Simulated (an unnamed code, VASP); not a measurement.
# Two plane-wave programs on C

```xyz
2
Lattice="0.0000 1.7728 1.7728 1.7728 0.0000 1.7728 1.7728 1.7728 0.0000" Properties=species:S:1:pos:R:3 pbc="T T T"
C     0.0000    0.0000    0.0000
C     0.8864    0.8864    0.8864
```

Alike in both runs: functional HSE06; k mesh 6 × 6 × 6; no spin polarisation.

The unnamed code relaxed the structure, and its values are those at the end. VASP's run is a single point on that final structure, the one shown.

|  | VASP | unnamed code |
| --- | --- | --- |
| version | VASP 6.6.1 | unnamed code |
| potentials or method | VASP PAW PBE potentials, release 64 (C) | scalar-relativistic, plane waves, PAW |
| plane-wave cutoff (eV) | 520 | 420 |
| occupations | gaussian, width 0.01 eV | fixed |
| valence electrons in the cell | 8 | 8 |

The unnamed code gave:

| Property | Result |
| --- | --- |
| gap on the k mesh at the Fermi level (eV) | 5.37 |
| least direct gap on the mesh (eV) | 7.04 |
| pressure (GPa) | 0.0 |

Q: Estimate VASP's values.

A: gap on the k mesh at the Fermi level (eV): 5.37; least direct gap on the mesh (eV): 7.03; pressure (GPa): 1.0.

The k mesh is coarse, so the values compare programs but aren't converged.

How long it took:

|  | unnamed code | VASP |
| --- | --- | --- |
| wall time | 8 s | not given |
| run on | 8 threads | 1 core |
| processor | Intel Xeon Platinum 8488C (Sapphire Rapids) | Intel Xeon Platinum 8259CL (Skylake/Cascade Lake) |
| launch command | `dft run input.yaml --threads 8 --pin off --max-ram 24576MiB --backend cpu --events-out ev --progress --plain --runs-dir out` | `mpirun -np 1 vasp_std > vasp.out` |

Each time is that of a single run on a shared host, so it is rough. The unnamed code's time covers its whole relaxation, of 7 steps. The unnamed code was a development build.
